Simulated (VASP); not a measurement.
# Si64C (a cell with a defect) in VASP: a series of runs, part 2 of 2

VASP 6.6.1. The steps go on from the part before.

## Step 4: Single point, HSE06

Input file POSCAR:

```
Si64C
1.0
   10.8655790000      0.0000000000      0.0000000000
    0.0000000000     10.8655790000      0.0000000000
    0.0000000000      0.0000000000     10.8655790000
Si C
64 1
Direct
    0.9987160000      0.9989730000      0.9970090000
    0.0048890000      0.0050540000      0.4980180000
    0.0005350000      0.5041060000      0.0002720000
    0.0140090000      0.4886790000      0.4941740000
    0.5039070000      0.0007380000      0.0004350000
    0.4885450000      0.0141550000      0.4943800000
    0.5039390000      0.5041990000      0.9972770000
    0.5018730000      0.5020360000      0.4985800000
    0.1237040000      0.1239440000      0.1210760000
    0.1186120000      0.1187390000      0.6445980000
    0.1268970000      0.6305460000      0.1228930000
    0.1275670000      0.6234530000      0.6221720000
    0.6303250000      0.1271730000      0.1230220000
    0.6233430000      0.1277620000      0.6222450000
    0.6277180000      0.6279860000      0.1253470000
    0.6279820000      0.6281590000      0.6224310000
    0.2515570000      0.2517760000      0.0017410000
    0.2554380000      0.2552830000      0.5573390000
    0.2514540000      0.7522690000      0.9983500000
    0.2517030000      0.7517270000      0.4998400000
    0.7519180000      0.2516580000      0.9983480000
    0.7515560000      0.2518440000      0.4998230000
    0.7519180000      0.7521030000      0.9987220000
    0.7525930000      0.7528730000      0.4969620000
    0.3795300000      0.3797490000      0.1214700000
    0.3895830000      0.3895850000      0.6455220000
    0.3789200000      0.8735210000      0.1221530000
    0.3752620000      0.8804710000      0.6230780000
    0.8732620000      0.3792070000      0.1220010000
    0.8803290000      0.3754820000      0.6229540000
    0.8757840000      0.8760540000      0.1264160000
    0.8783750000      0.8785240000      0.6219440000
    0.2494030000      0.9948380000      0.2414110000
    0.2533380000      0.9971800000      0.7581870000
    0.2529410000      0.5061710000      0.2432680000
    0.2499280000      0.5077460000      0.7579960000
    0.7512720000      0.0018960000      0.2507460000
    0.7498470000      0.0016450000      0.7455090000
    0.7511390000      0.5020550000      0.2503500000
    0.7542720000      0.5024240000      0.7459720000
    0.3632760000      0.1371950000      0.3519750000
    0.3775910000      0.1267870000      0.8789450000
    0.3755660000      0.6266470000      0.3745290000
    0.3793150000      0.6321320000      0.8752490000
    0.8768650000      0.1281100000      0.3745780000
    0.8725080000      0.1248470000      0.8750470000
    0.8818380000      0.6215190000      0.3756520000
    0.8770360000      0.6277560000      0.8730150000
    0.9945340000      0.2497230000      0.2412890000
    0.9969860000      0.2534720000      0.7580890000
    0.0016270000      0.7514760000      0.2507200000
    0.0015410000      0.7500080000      0.7454730000
    0.5059100000      0.2532610000      0.2433550000
    0.5075990000      0.2499720000      0.7581160000
    0.5017870000      0.7513750000      0.2504560000
    0.5022790000      0.7544830000      0.7459680000
    0.1369660000      0.3634300000      0.3518580000
    0.1266030000      0.3777810000      0.8788180000
    0.1278900000      0.8769390000      0.3746080000
    0.1245740000      0.8728010000      0.8750550000
    0.6265960000      0.3757920000      0.3745140000
    0.6318740000      0.3796410000      0.8753000000
    0.6212420000      0.8820740000      0.3757120000
    0.6275180000      0.8772820000      0.8731150000
    0.2472430000      0.2474640000      0.3966940000
```

Input file INCAR.step1:

```
SYSTEM = Si64C
  ALGO = Normal
  EDIFF = 1E-5
  ENCUT = 520
  GGA = PE
  GGA_COMPAT = .FALSE.
  ISIF = 2
  ISMEAR = -1
  ISYM = -1
  LASPH = .TRUE.
  LCHARG = .FALSE.
  LREAL = Auto
  LWAVE = .TRUE.
  NBANDS = 168
  NELM = 120
  PREC = Accurate
  SIGMA = 0.05
```

Input file INCAR.step2:

```
SYSTEM = Si64C
  ALGO = Normal
  EDIFF = 1E-6
  ENCUT = 520
  GGA = PE
  GGA_COMPAT = .FALSE.
  HFSCREEN = 0.2079
  ISIF = 2
  ISMEAR = -1
  ISTART = 1
  ISYM = -1
  LASPH = .TRUE.
  LCHARG = .FALSE.
  LHFCALC = .TRUE.
  LREAL = Auto
  LWAVE = .FALSE.
  NBANDS = 168
  NELM = 120
  PREC = Accurate
  PRECFOCK = Fast
  SIGMA = 0.05
```

Input file KPOINTS:

```
explicit points
1
Reciprocal
  0.25000000   0.25000000   0.25000000 1
```

Potentials or basis: VASP PAW PBE potentials, release 64 (Si, C).

On the command line:

```console
$ cat potpaw_PBE.64/Si/POTCAR potpaw_PBE.64/C/POTCAR > POTCAR
$ cp INCAR.step1 INCAR
$ mpirun -np 1 vasp_std > vasp.out
$ cp INCAR.step2 INCAR
$ mpirun -np 1 vasp_std > vasp.out
```

OUTCAR:

```text
SYSTEM = Si64C
   EDIFF = 1E-6
   ENCUT = 520
   GGA = PE
   HFSCREEN = 0.2079
   ISIF = 2
   ISMEAR = -1
   ISTART = 1
   ISYM = -1
   LASPH = .TRUE.
   LHFCALC = .TRUE.
   LREAL = Auto
   NELM = 120
   PREC = Accurate
   PRECFOCK = Fast

 ion  position               nearest neighbor table
   1  0.999  0.999  0.997-   9 2.35  60 2.35  46 2.35  31 2.35
   2  0.005  0.005  0.498-  45 2.35  59 2.35  10 2.36  32 2.36
   3  0.001  0.504  0.000-  58 2.35  29 2.35  48 2.35  11 2.36
   4  0.014  0.489  0.494-  30 2.36  12 2.37  47 2.41  57 2.46
   5  0.504  0.001  0.000-  42 2.35  27 2.35  64 2.35  13 2.36
   6  0.489  0.014  0.494-  28 2.36  14 2.37  63 2.41  41 2.46
[... 9 lines left out ...]
  16  0.628  0.628  0.622-  24 2.35  56 2.36  40 2.36   8 2.36
  17  0.252  0.252  0.002-  42 2.35  58 2.35   9 2.35  25 2.36
[... 32 lines left out ...]
  50  0.997  0.253  0.758-  46 2.32  10 2.33  30 2.35  58 2.35
  51  0.002  0.751  0.251-  11 2.35  31 2.35  47 2.35  59 2.36
  52  0.002  0.750  0.745-  48 2.35  32 2.35  60 2.36  12 2.36
  53  0.506  0.253  0.243-  41 2.32  13 2.33  61 2.35  25 2.35
  54  0.508  0.250  0.758-  62 2.33  26 2.33  42 2.35  14 2.35
  55  0.502  0.751  0.250-  27 2.34  15 2.35  43 2.35  63 2.36
[... 257 lines left out ...]
      1      -8.7766      2.00000
      2      -7.4983      2.00000
      3      -7.0109      2.00000
      4      -6.9925      2.00000
      5      -6.7979      2.00000
      6      -6.4439      2.00000
[... 134 lines left out ...]
    141       8.0696      0.00000
    142       8.1077      0.00000
 [bands above 142 left out]

------------------------ aborting loop because EDIFF is reached ----------------------------------------

  FORCE on cell =-STRESS in cart. coord.  units (eV):
  Direction    XX          YY          ZZ          XY          YZ          ZX
  --------------------------------------------------------------------------------------
  -------------------------------------------------------------------------------------
  Total       -0.4146641     -0.4259979     13.7290414     -3.7670609     -7.6500196     -7.6195597
  in kB       -0.5179030     -0.5320585     17.1471590     -4.7049455     -9.5546439     -9.5166005
  external PRESSURE =       5.3657325 kB  Pullay stress =       0.0000000 kB

 VOLUME and BASIS-vectors are now :
 -----------------------------------------------------------------------------
  energy-cutoff  :      520.00
  volume of cell :     1282.80
      direct lattice vectors                 reciprocal lattice vectors
    10.865579000  0.000000000  0.000000000     0.092033752  0.000000000  0.000000000
     0.000000000 10.865579000  0.000000000     0.000000000  0.092033752  0.000000000
     0.000000000  0.000000000 10.865579000     0.000000000  0.000000000  0.092033752

 POSITION                                       TOTAL-FORCE (eV/Angst)
 -----------------------------------------------------------------------------------
     10.85163     10.85442     10.83308         0.002559      0.006501      0.021808
      0.05312      0.05491      5.41125        -0.013578     -0.015604      0.027241
      0.00581      5.47740      0.00296         0.005388     -0.002911      0.001630
      0.15222      5.30978      5.36949        -0.044126      0.025392      0.032347
      5.47524      0.00802      0.00473        -0.004521      0.008694      0.002041
      5.30832      0.15380      5.37172         0.014410     -0.036695      0.026893
[... 57 lines left out ...]
      6.81835      9.53218      9.48690         0.001070     -0.006369     -0.001217
      2.68644      2.68884      4.31031         0.053247      0.051002      0.509640
 -----------------------------------------------------------------------------------
    total drift:                               -0.007727     -0.000742     -0.018685

  FREE ENERGIE OF THE ION-ELECTRON SYSTEM (eV)
  ---------------------------------------------------
  free  energy   TOTEN  =      -408.7772559196 eV

  energy  without entropy=     -408.7771570853  energy(sigma->0) =     -408.77720650
```

Wall time 26 min (1 thread of Intel Xeon 6975P-C (Granite Rapids), shared host); peak memory 1.3 GiB.

What came out:

- Free energy: -408.7773 eV
- Pressure: 0.5 GPa
- Largest force: 0.515 eV/Å
- Band gap on the k mesh: 1.00 eV

Forces in eV/Å, atoms in the order of the input:
```
Si   0.003  0.007  0.022
Si  -0.014 -0.016  0.027
Si   0.005 -0.003  0.002
Si  -0.044  0.025  0.032
Si  -0.005  0.009  0.002
Si   0.014 -0.037  0.027
Si  -0.005  0.002 -0.010
Si  -0.009 -0.015  0.004
Si  -0.015 -0.013 -0.010
Si   0.079  0.076  0.029
Si   0.015 -0.001  0.002
Si   0.012  0.018  0.016
Si  -0.008  0.015 -0.001
Si   0.019  0.006  0.018
Si   0.000  0.002  0.009
Si   0.009  0.011  0.012
Si  -0.001  0.002  0.001
Si  -0.090 -0.076 -0.501
Si   0.033 -0.008  0.018
Si  -0.003 -0.006 -0.001
Si   0.000  0.040  0.018
Si  -0.001 -0.001 -0.001
Si  -0.005 -0.001  0.006
Si   0.007  0.001  0.025
Si   0.010  0.015  0.016
Si  -0.058 -0.055  0.012
Si  -0.069  0.010 -0.011
Si   0.004 -0.005  0.000
Si   0.008 -0.069 -0.010
Si  -0.008  0.000  0.008
Si   0.009  0.005 -0.020
Si  -0.017 -0.016 -0.021
Si   0.052  0.027 -0.009
Si  -0.054 -0.005 -0.016
Si  -0.022 -0.030 -0.029
Si   0.064 -0.026 -0.024
Si  -0.008 -0.001 -0.005
Si  -0.005  0.007 -0.001
Si   0.011 -0.007 -0.012
Si   0.003  0.010 -0.007
Si  -0.092  0.104 -0.018
Si   0.008 -0.011  0.010
Si   0.014  0.001  0.009
Si  -0.038 -0.003  0.019
Si  -0.006  0.003 -0.012
Si   0.003  0.035  0.002
Si  -0.015  0.023 -0.021
Si  -0.002 -0.001  0.002
Si   0.034  0.046 -0.008
Si  -0.005 -0.046 -0.015
Si   0.003 -0.006 -0.014
Si   0.004 -0.005 -0.001
Si  -0.022 -0.028 -0.031
Si  -0.018  0.078 -0.021
Si  -0.007  0.004 -0.015
Si   0.009 -0.003  0.002
Si   0.109 -0.092 -0.015
Si  -0.007  0.006  0.009
Si   0.003  0.003 -0.013
Si   0.038 -0.001  0.003
Si  -0.010  0.015  0.011
Si  -0.004 -0.055  0.015
Si   0.030 -0.010 -0.027
Si   0.001 -0.006 -0.001
C    0.053  0.051  0.510
```

Caveat: the PAW data sets were made with another functional, which shifts forces and pressure a little.

## Step 5: Single point, PBEsol, collinear spin

Input file INCAR:

```
SYSTEM = Si64C
PREC = Accurate
ENCUT = 520
EDIFF = 1E-6
ISMEAR = -1
SIGMA = 0.05
LREAL = Auto
LASPH = .TRUE.
NELM = 200
ALGO = Normal
ISIF = 2
LWAVE = .FALSE.
LCHARG = .FALSE.
ISPIN = 2
MAGMOM = 0 0 0 0 0 0 0 0.091 0 0 0 0 0 0 0 0 0 0.091 0 0 0 0 0 0 0.091 0.091 0 0 0 0 0 0 0 0 0.091 0 0 0 0 0 0.091 0 0.091 0 0 0 0 0 0 0 0 0 0.091 0 0 0 0.091 0 0 0 0.091 0 0 0 0.091
LORBIT = 11
GGA = PS
NELECT = 259.0
ISYM = -1
NBANDS = 172
GGA_COMPAT = .FALSE.
```

KPOINTS is that of step 4.

Input file POSCAR:

```
Si64C
1.0
   10.8655790000      0.0000000000      0.0000000000
    0.0000000000     10.8655790000      0.0000000000
    0.0000000000      0.0000000000     10.8655790000
Si C
64 1
Direct
    0.9991310000      0.0036450000      0.9990800000
    0.0026130000      0.0052770000      0.4991740000
    0.9987040000      0.5018340000      0.9989420000
    0.9973940000      0.5038880000      0.5009630000
    0.4991720000      0.0052000000      0.0025650000
    0.5126840000      0.9820290000      0.5123080000
    0.5007810000      0.5036170000      0.9976500000
    0.5030370000      0.5086640000      0.5032290000
    0.1239330000      0.1299170000      0.1239910000
    0.1369310000      0.1320340000      0.6136970000
    0.1216620000      0.6307960000      0.1221180000
    0.1235010000      0.6276290000      0.6260430000
    0.6130360000      0.1317510000      0.1376320000
    0.6248070000      0.1299820000      0.6248890000
    0.6259370000      0.6273740000      0.1236300000
    0.6286840000      0.6304370000      0.6292140000
    0.2508150000      0.2531430000      0.9996910000
    0.2600490000      0.2744840000      0.4897790000
    0.2470290000      0.7515890000      0.9944690000
    0.2494030000      0.7498240000      0.5003100000
    0.7451860000      0.2509410000      0.0054410000
    0.7506120000      0.2530980000      0.4996600000
    0.7498610000      0.7538840000      0.9997670000
    0.7549770000      0.7513990000      0.5025590000
    0.3711410000      0.3855780000      0.1209980000
    0.3791610000      0.3859440000      0.6303540000
    0.3770820000      0.8698230000      0.1185860000
    0.3735130000      0.8694290000      0.6309470000
    0.8749170000      0.3769300000      0.1247700000
    0.8758480000      0.3768690000      0.6260180000
    0.8721200000      0.8812710000      0.1247750000
    0.8773470000      0.8812820000      0.6253000000
    0.2362950000      0.9829540000      0.2359630000
    0.2517890000      0.0048710000      0.7470040000
    0.2470060000      0.5085460000      0.2472660000
    0.2479420000      0.5041100000      0.7520640000
    0.7470470000      0.0047490000      0.2518650000
    0.7499180000      0.0042520000      0.7499230000
    0.7518520000      0.5038620000      0.2481440000
    0.7514400000      0.5011370000      0.7517740000
    0.3748080000      0.0620950000      0.3740340000
    0.3751700000      0.1281140000      0.8751850000
    0.3751630000      0.6272200000      0.3752480000
    0.3754350000      0.6270600000      0.8750700000
    0.8751550000      0.1281280000      0.3752490000
    0.8747290000      0.1296470000      0.8751190000
    0.8746660000      0.6270960000      0.3756820000
    0.8750960000      0.6289030000      0.8752110000
    0.9996770000      0.2531810000      0.2509590000
    0.0048830000      0.2512430000      0.7457350000
    0.9942070000      0.7518280000      0.2474770000
    0.9995490000      0.7540230000      0.7499370000
    0.4889780000      0.2744520000      0.2609200000
    0.4994180000      0.2531360000      0.7505610000
    0.5002260000      0.7497130000      0.2493700000
    0.5021380000      0.7516480000      0.7553420000
    0.1206780000      0.3857350000      0.3714910000
    0.1246570000      0.3771140000      0.8751480000
    0.1189000000      0.8700920000      0.3770800000
    0.1248320000      0.8812290000      0.8720840000
    0.6301720000      0.3857570000      0.3795040000
    0.6258150000      0.3765950000      0.8760960000
    0.6311620000      0.8690770000      0.3734430000
    0.6254350000      0.8812550000      0.8774440000
    0.3753460000      0.2253660000      0.3762220000
```

On the command line:

```console
$ cat potpaw_PBE.64/Si/POTCAR potpaw_PBE.64/C/POTCAR > POTCAR
$ mpirun -np 1 vasp_std > vasp.out
```

It took 11 min on 1 thread of Intel Xeon 6975P-C (Granite Rapids), shared host; peak memory 1.6 GiB.

Results (log left out):

| Quantity | Value |
| --- | --- |
| Free energy | -379.8457 eV |
| Largest force | 0.027 eV/Å |
| Net moment | 0.96 μB per cell |
| Site moments | Si +0.00, -0.00, +0.02, +0.01, +0.03 (each value once); C +0.24 μB |
| Valence electrons inside the program's atomic spheres | Si 1.69, 1.70, 1.71, 1.68, 1.66, 1.67 (each value once); C 2.47 |

Forces on the atoms (eV/Å):
```
Si  -0.002  0.000  0.000
Si   0.001  0.000  0.005
Si   0.003 -0.003  0.002
Si   0.001  0.000  0.001
Si   0.001  0.000  0.003
Si   0.001 -0.005  0.005
Si  -0.003  0.006 -0.002
Si   0.003 -0.003  0.004
Si  -0.001  0.000  0.001
Si  -0.001  0.006 -0.003
Si   0.000  0.001  0.000
Si  -0.001 -0.004  0.000
Si  -0.002  0.009 -0.001
Si  -0.003  0.001 -0.002
Si   0.000  0.001 -0.002
Si   0.001  0.001 -0.003
Si   0.004  0.002  0.001
Si   0.014 -0.006 -0.004
Si   0.005  0.000 -0.001
Si  -0.003  0.000  0.003
Si   0.001 -0.004  0.003
Si   0.001  0.001 -0.001
Si   0.002  0.006  0.002
Si   0.005  0.000  0.000
Si   0.003  0.002 -0.007
Si  -0.008 -0.003  0.001
Si  -0.007  0.001 -0.001
Si   0.002 -0.004  0.000
Si  -0.001  0.001 -0.001
Si   0.000 -0.001  0.002
Si  -0.002 -0.002  0.001
Si   0.001 -0.001 -0.002
Si   0.000 -0.006  0.004
Si  -0.002  0.000  0.001
Si  -0.001 -0.002  0.001
Si   0.001  0.002  0.003
Si  -0.001  0.001  0.001
Si   0.001  0.002  0.003
Si   0.005  0.006  0.003
Si  -0.001 -0.001  0.000
Si  -0.010 -0.015 -0.001
Si  -0.001 -0.002  0.000
Si   0.000 -0.003  0.000
Si   0.000  0.001 -0.003
Si  -0.003 -0.003 -0.002
Si  -0.002  0.003 -0.002
Si   0.001  0.001 -0.004
Si  -0.001 -0.001  0.000
Si  -0.001  0.002  0.004
Si   0.004 -0.007 -0.001
Si   0.001 -0.001  0.001
Si   0.002  0.003  0.002
Si   0.003 -0.005  0.005
Si   0.000  0.000  0.003
Si   0.001  0.000 -0.001
Si   0.002  0.001  0.001
Si  -0.004 -0.001 -0.001
Si  -0.004 -0.001 -0.002
Si  -0.003  0.001 -0.007
Si  -0.001 -0.001 -0.001
Si   0.000  0.001 -0.010
Si  -0.001  0.002 -0.002
Si  -0.003 -0.003  0.006
Si  -0.004 -0.001 -0.001
C    0.008  0.025 -0.005
```

Levels at points of the mesh, in eV from the Fermi level:
Spin up:
```
           k point  band 126  band 127  band 128  band 129  band 130  band 131  band 132  band 133  band 134  band 135
(0.25, 0.25, 0.25)     -0.72     -0.71     -0.37     -0.35     -0.19      0.50      0.75      0.98      1.10      1.21
```
Spin down:
```
           k point  band 126  band 127  band 128  band 129  band 130  band 131  band 132  band 133
(0.25, 0.25, 0.25)     -0.72     -0.69     -0.36     -0.26      0.18      0.51      0.76      1.01
```

Caveat: the cell carries a net charge on a neutralising background, which shifts energy and pressure; the cell is charged against a uniform background, so pressure and absolute levels hang on convention; the PAW data sets were made with another functional, which shifts forces and pressure a little.

## Step 6: Summary

| level | cutoff (eV) | grid for exact exchange (PRECFOCK) | share of exact exchange | screening parameter | gap on the mesh (eV) | pressure (GPa) | largest force (eV/Å) |
| --- | --- | --- | --- | --- | --- | --- | --- |
| PBEsol | 520 | - | - | - | - | 0.7 | 0.06 |
| r2SCAN | 580 | - | - | - | 0.60 | 1.0 | 0.38 |
| HSE06 | 520 | Fast | 0.25 | 0.2079 1/Å | 1.00 | 0.5 | 0.51 |

Alike in all rows: task single point; potentials or basis VASP PAW PBE potentials, release 64 (Si, C); no spin polarisation; cell as given; k mesh 1 × 1 × 1, shifted; smearing fermi-dirac 0.05 eV.

The pressure there spans 0.5 GPa (HSE06) to 1.0 GPa (r2SCAN); a positive pressure means that this level wants a larger cell, a negative one a smaller.

Caveats: the PAW data sets were made with another functional, which shifts forces and pressure a little.

Total energies depend on the potentials used, so only differences within one code and one set of settings carry meaning.
